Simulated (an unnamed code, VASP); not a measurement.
# Ca: VASP beside the unnamed code

File INCAR:

```
  PREC = Accurate
  ENCUT = 520
  EDIFF = 1E-8
  ISMEAR = -1
  SIGMA = 0.08
  LREAL = False
  LASPH = True
  NELM = 80
  ALGO = Normal
  ISIF = 2
  LWAVE = False
  LCHARG = False
  GGA = PE
  LEFG = True
  NBANDS = 11
```

Contents of KPOINTS:

```
regular mesh
0
Gamma
  13 13 13
```

Contents of POSCAR:

```
Ca
1.0
   -2.1682811249      2.1682811249      2.1682811249
    2.1682811249     -2.1682811249      2.1682811249
    2.1682811249      2.1682811249     -2.1682811249
Ca
1
Direct
    0.0000000000      0.0000000000      0.0000000000
```

Input for the unnamed code:

```yaml
crystal:
  lattice:
    - [-2.1682811249, 2.1682811249, 2.1682811249]
    - [2.1682811249, -2.1682811249, 2.1682811249]
    - [2.1682811249, 2.1682811249, -2.1682811249]
  atoms:
    - { symbol: Ca, position: [0.0, 0.0, 0.0] }
kpoints:
  mp_grid: { grid: [13, 13, 13] }
scf:
  occupations: { method: fermi_dirac, width: 0.08 }
hamiltonian:
  xc: pbe
  pseudopotentials: { kind: paw }
output:
  forces: true
  stress: true
  eigenvalues: true
  efg: { contact_densities: true }
```

Change from the starting cell: volume scaled by 0.97, PAW files.

Alike in both runs: task electric field gradients; functional PBE; k mesh 13 × 13 × 13; occupations fermi-dirac, width 0.08 eV; no spin polarisation.

|  | VASP | unnamed code |
| --- | --- | --- |
| version | VASP 6.6.1 | unnamed code |
| potentials or method | VASP PAW PBE potentials, release 64 (Ca_sv) | PAW with the unnamed code's default frozen-core files, scalar-relativistic |
| plane-wave cutoff (eV) | 520 | 420 |
| valence electrons in the cell | 10 | 10 |

```tsv
	VASP	unnamed code	unnamed code less VASP
pressure (GPa)	0.6	0.6	-0.01
```

The functional is the same, so the differences come from potentials, cutoffs and numerics.
